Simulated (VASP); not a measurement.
# Si16HC16 (a cell with a defect) in VASP: notebook

Aim: see how the results for Si16HC16 (a cell with a defect) move with the level of theory and the settings. Levels: LDA, PBE. Tasks: single point.

All numbers are computed with VASP 6.6.1; they aren't measurements. Logs are shortened: lines on timing, memory, paths and dates and some standing lists are left out, and cuts for length are marked.

**1. The cell of the first run**

The cell holds a defect, 33 atoms: a = 7.586 Å, b = 7.586 Å, c = 7.586 Å, α = 109.47°, β = 109.47°, γ = 109.47°.

**2. Single point, LDA**

INCAR reads:

```
ALGO     = Normal         # electronic algorithm
EDIFF    = 1E-6           # SCF threshold, eV
ENCUT    = 520            # plane-wave cutoff, eV
GGA_COMPAT= F            
ISIF     = 2              # what is computed and relaxed
ISMEAR   = -1             # smearing method
LASPH    = T              # aspherical terms in the spheres
LCHARG   = F              # write CHGCAR
LREAL    = Auto         
LWAVE    = F              # write WAVECAR
NBANDS   = 86             # bands
NELECT   = 128.0        
NELM     = 120            # most SCF steps
PREC     = Accurate       # precision mode
SIGMA    = 0.01           # smearing width, eV
```

KPOINTS reads:

```
Automatic mesh
0
Gamma
  1 1 1
  0.25 0.25 0.25
```

POSCAR reads:

```
Si16HC16
1.0
   -4.3797050000      4.3797050000     -4.3797050000
    4.3797050000      4.3797050000      4.3797050000
    4.3797050000     -4.3797050000     -4.3797050000
Si C H
16 16 1
Direct
    0.0044156900     -0.0008592000      0.7464208900
    0.0044287600      0.2464815100      0.4991199400
    0.0094378800      0.4868867100      0.2556038600
    0.0097313200      0.7557750800     -0.0134305000
    0.2593555300      0.0001712000      0.4999757200
    0.2563110900      0.2483348400      0.2481582600
    0.2530371000      0.4972555400     -0.0027361200
    0.2562618300      0.7481391000      0.7481496100
    0.5052288700     -0.0003234200      0.2481717700
    0.5035872700      0.2473479200     -0.0026662600
    0.5035935200      0.4974508600      0.7473637000
    0.5051057200      0.7481636600      0.4995954200
    0.7534442000     -0.0033846400     -0.0027687300
    0.7551610900      0.2473324400      0.7473478600
    0.7534590800      0.4972295700      0.4965684600
    0.7456823300      0.7506715700      0.2507848400
    0.0055284200      0.0017002600     -0.0026117200
    0.0042384600      0.2479609300      0.7479482000
    0.0054825200      0.4973338900      0.5016472100
   -0.0059811200      0.7402463300      0.2406270000
    0.2526774000     -0.0044593700      0.7439692800
    0.2527669200      0.2441861000      0.4955655100
    0.2563461200      0.4985772600      0.2493187100
    0.2564776700      0.7493819100     -0.0014516400
    0.5035939500     -0.0032091600      0.4967268000
    0.5044273400      0.2478941700      0.2470809800
    0.5034553100      0.4980219400     -0.0019937700
    0.5044281600      0.7471464000      0.7478754900
    0.7543372100     -0.0005746600      0.2484813900
    0.7556836400      0.2484020400     -0.0005999400
    0.7557568200      0.4994865800      0.7484545500
    0.7542622800      0.7484868900      0.4994972600
   -0.1266267400      0.5866385000      0.0849326700
```

Potentials or basis: VASP PAW LDA potentials, release 64 (Si, C, H).

Launch:

```console
cat potpaw_LDA.64/Si/POTCAR potpaw_LDA.64/C/POTCAR potpaw_LDA.64/H/POTCAR > POTCAR
mpirun -np 1 vasp_std > vasp.out
```

OUTCAR:

```text
EDIFF = 1E-6
   ENCUT = 520
   ISIF = 2
   ISMEAR = -1
   LASPH = T
   LREAL = Auto
   NELECT = 128.0
   NELM = 120
   PREC = Accurate

 ion  position               nearest neighbor table
   1  0.004  0.999  0.746-  18 1.88  32 1.89  17 1.89  21 1.90   4 3.00   2 3.06  16 3.07  14 3.08
                             7 3.09  10 3.09  12 3.09   5 3.11   6 3.11  13 3.11  15 3.11   8 3.11
   2  0.004  0.246  0.499-  18 1.88  29 1.89  19 1.89  22 1.90   3 3.00   1 3.06  16 3.07  14 3.08
                             7 3.09  11 3.09   9 3.09   5 3.10   8 3.11  15 3.11  13 3.11   6 3.11
   3  0.009  0.487  0.256-  19 1.85  23 1.86  30 1.90  33 1.90  20 2.00   2 3.00   6 3.01  13 3.04
                             8 3.05  12 3.07  15 3.08   7 3.11  10 3.14
   4  0.010  0.756  0.987-  17 1.85  24 1.86  33 1.88  31 1.90  20 2.01   1 3.00   8 3.00  15 3.04
                             6 3.05   9 3.07  13 3.08   7 3.11  11 3.14
   5  0.259  0.000  0.500-  25 1.87  22 1.88  21 1.88  20 1.98  14 3.07  11 3.08  10 3.08   9 3.08
                            12 3.08   6 3.10   8 3.10   2 3.10   1 3.11
   6  0.256  0.248  0.248-  26 1.89  17 1.89  23 1.90  22 1.90   3 3.01   4 3.05  15 3.08   9 3.08
                            10 3.09  11 3.09   7 3.10  12 3.10   5 3.10   1 3.11   2 3.11  13 3.11
   7  0.253  0.497  0.997-  18 1.89  27 1.90  23 1.90  24 1.90  16 3.05  14 3.08   1 3.09   2 3.09
                             6 3.10   8 3.10  11 3.10  10 3.10   4 3.11  12 3.11   3 3.11   9 3.11
   8  0.256  0.748  0.748-  28 1.89  19 1.89  24 1.90  21 1.90   4 3.00   3 3.05  13 3.08  12 3.08
                            11 3.08  10 3.09   7 3.10   9 3.10   5 3.10   2 3.11  15 3.11   1 3.11
   9  0.505  1.000  0.248-  26 1.89  29 1.89  24 1.89  25 1.90  16 3.03   4 3.07  15 3.08   6 3.08
                             5 3.08  10 3.09  13 3.09  14 3.09   2 3.09   8 3.10   7 3.11  12 3.12
  10  0.504  0.247  0.997-  26 1.89  27 1.90  30 1.90  21 1.91   5 3.08   6 3.09   9 3.09   1 3.09
                             8 3.09  15 3.09  11 3.10   7 3.10  13 3.10  14 3.11  16 3.12   3 3.14
  11  0.504  0.497  0.747-  28 1.89  27 1.90  31 1.91  22 1.91   5 3.08   8 3.08  12 3.09  13 3.09
                             2 3.09   6 3.09  10 3.10   7 3.10  15 3.10  14 3.11  16 3.12   4 3.14
  12  0.505  0.748  0.500-  28 1.89  32 1.89  23 1.89  25 1.90  16 3.03   3 3.07   8 3.08  13 3.08
                             5 3.08  11 3.09  14 3.09  15 3.09   1 3.09   6 3.10   7 3.11   9 3.12
  13  0.753  0.997  0.997-  28 1.89  29 1.90  30 1.90  17 1.90   3 3.04   8 3.08   4 3.08  12 3.08
                            11 3.09   9 3.09  16 3.09  10 3.10  14 3.10   1 3.11   2 3.11   6 3.11
  14  0.755  0.247  0.747-  18 1.89  25 1.90  30 1.91  31 1.91   5 3.07   1 3.08   2 3.08   7 3.08
                            12 3.09   9 3.09  13 3.10  15 3.10  10 3.11  11 3.11
  15  0.753  0.497  0.497-  26 1.89  32 1.90  19 1.90  31 1.90   4 3.04   6 3.08   3 3.08   9 3.08
                            10 3.09  12 3.09  16 3.09  11 3.10  14 3.10   2 3.11   1 3.11   8 3.11
  16  0.746  0.751  0.251-  32 1.87  29 1.87  27 1.89  20 1.94  12 3.03   9 3.03   7 3.05   1 3.07
                             2 3.07  15 3.09  13 3.09  10 3.12  11 3.12
  17  0.006  0.002  0.997-   4 1.85   6 1.89   1 1.89  13 1.90
  18  0.004  0.248  0.748-   1 1.88   2 1.88  14 1.89   7 1.89
  19  0.005  0.497  0.502-   3 1.85   8 1.89   2 1.89  15 1.90
  20  0.994  0.740  0.241-  33 1.11  16 1.94   5 1.98   3 2.00   4 2.01
  21  0.253  0.996  0.744-   5 1.88   8 1.90   1 1.90  10 1.91
  22  0.253  0.244  0.496-   5 1.88   6 1.90   2 1.90  11 1.91
[... 209 lines left out ...]
   LORBIT       =      0    0 simple, 1 ext, 2 COOP (PROOUT), +10 PAW based schemes
   GGA     = CA    functional components
   LHFCALC =     F    Hartree Fock is set to
   AEXX    =    0.0000 exact exchange contribution
   IVDW    =     0    specifies the selected vdW correction
   LEPSILON=     F    determine dielectric tensor
   LRPA    =     F    only Hartree local field effects (RPA)
 non-spin polarized calculation
  energy-cutoff  :      520.00
  volume of cell :      336.04
 maximum number of plane-waves:      9024
 NGX is ok and might be reduce to    56

 number of electron     128.0000000 magnetization

 Free energy of the ion-electron system (eV)
  ---------------------------------------------------
  ext. energy  EPLUGINS =         0.00000000
  ---------------------------------------------------
  free energy    TOTEN  =      -274.96083639 eV

  energy without entropy =     -274.96083639  energy(sigma->0) =     -274.96083639

 E-fermi :   7.6526     XC(G=0): -11.4826

 val. band max:        7.4077837972   @ k =   0.2500   0.2500   0.2500
 cond. band min:      10.8371752806   @ k =   0.2500   0.2500   0.2500
 fundamental gap:      3.4293914835
 Fermi energy:         7.6525991501

 k-point     1 :       0.2500    0.2500    0.2500
  band No.  band energies     occupation
      1      -6.8394      2.00000
      2      -6.0526      2.00000
      3      -6.0318      2.00000
      4      -6.0187      2.00000
      5      -4.4651      2.00000
      6      -3.3823      2.00000
[... 68 lines left out ...]
     75      11.6385      0.00000
     76      11.6698      0.00000
 [bands above 76 left out]

------------------------ aborting loop because EDIFF is reached ----------------------------------------

  FORCE on cell =-STRESS in cart. coord.  units (eV):
  Direction    XX          YY          ZZ          XY          YZ          ZX
  --------------------------------------------------------------------------------------
  -------------------------------------------------------------------------------------
  Total      -23.3063813    -22.0738460    -22.1426697     -1.7489709      2.0889138      1.7348696
  in kB     -111.1196489   -105.2431947   -105.5713306     -8.3387048      9.9594771      8.2714729
  external PRESSURE =    -107.3113914 kB  Pullay stress =       0.0000000 kB

 VOLUME and BASIS-vectors are now :
 -----------------------------------------------------------------------------
  energy-cutoff  :      520.00
  volume of cell :      336.04
      direct lattice vectors                 reciprocal lattice vectors
    -4.379705000  4.379705000 -4.379705000     0.000000000  0.114162940 -0.114162940
     4.379705000  4.379705000  4.379705000     0.114162940  0.114162940  0.000000000
     4.379705000 -4.379705000 -4.379705000     0.114162940  0.000000000 -0.114162940

 POSITION                                       TOTAL-FORCE (eV/Angst)
 -----------------------------------------------------------------------------------
      7.62571      1.12618      1.08750         0.003242      0.000761     -0.002104
      3.24612     -1.08709     -1.12588         0.003657      0.002515     -0.000568
      3.21055      1.05429      0.97162        -0.009185     -0.005236     -0.011642
      7.58833     -0.96819     -1.05343        -0.009577      0.011144      0.005525
      1.05460     -1.05310     -3.32490         0.012535     -0.001853     -0.000872
      1.05193      1.12334     -1.12179         0.000136      0.002605      0.000639
[... 25 lines left out ...]
      2.16236      4.39395     -2.21295         0.005788     -0.000067      0.018963
     -0.88383      6.02244     -1.62779        -0.168934     -0.137049      0.137306
 -----------------------------------------------------------------------------------
    total drift:                                0.081786     -0.048434      0.047820

  FREE ENERGIE OF THE ION-ELECTRON SYSTEM (eV)
  ---------------------------------------------------
  free  energy   TOTEN  =      -274.9608363912 eV

  energy  without entropy=     -274.9608363912  energy(sigma->0) =     -274.96083639
```

stdout:

```text
POSCAR found type information on POSCAR SiC H
 POSCAR found :  3 types and      33 ions
 scaLAPACK will be used
 LDA part: xc-table for (Slater(with rela. corr.)+CA(PZ))
 , standard interpolation
 POSCAR, INCAR and KPOINTS ok, starting setup
 FFT: planning ... GRIDC
 FFT: planning ... GRID_SOFT
 FFT: planning ... GRID
 WAVECAR not read
 entering main loop
 the old and the new charge density differ
 old charge density:   129.00000 new  128.00000
    0.359E+01
```

It took 68 s on 1 thread of Intel Xeon (Emerald Rapids), shared host; peak memory 0.34 GiB.

What came out:

- Free energy: -274.9608 eV
- Largest force: 0.257 eV/Å

Forces on the atoms (eV/Å):
```
Si   0.003  0.001 -0.002
Si   0.004  0.003 -0.001
Si  -0.009 -0.005 -0.012
Si  -0.010  0.011  0.006
Si   0.013 -0.002 -0.001
Si   0.000  0.003  0.001
Si   0.001  0.002 -0.002
Si  -0.001  0.000 -0.002
Si  -0.004  0.003 -0.005
Si   0.006 -0.006 -0.003
Si   0.006  0.004  0.006
Si  -0.003  0.005 -0.004
Si  -0.004  0.001 -0.006
Si  -0.012  0.006 -0.005
Si  -0.005  0.006 -0.001
Si  -0.009  0.003 -0.003
C   -0.019 -0.007 -0.010
C   -0.002 -0.005  0.004
C   -0.019  0.011  0.007
C    0.139  0.110 -0.109
C    0.002  0.007 -0.013
C    0.002  0.012 -0.006
C    0.005 -0.017 -0.001
C    0.005  0.000  0.018
C    0.011 -0.001  0.000
C    0.006 -0.008 -0.001
C    0.007  0.005 -0.005
C    0.006 -0.001  0.007
C    0.005 -0.018  0.001
C    0.019  0.017  0.003
C    0.020 -0.002 -0.018
C    0.006  0.000  0.019
H   -0.169 -0.137  0.137
```

Caveat: the k points lie up to 1.01 Å⁻¹ apart, too coarse for converged energies, forces and pressures; the cell carries a net charge on a neutralising background, which shifts energy and pressure; the cell is charged against a uniform background, so pressure and absolute levels hang on convention.

(Part 1 of 3 ends here.)
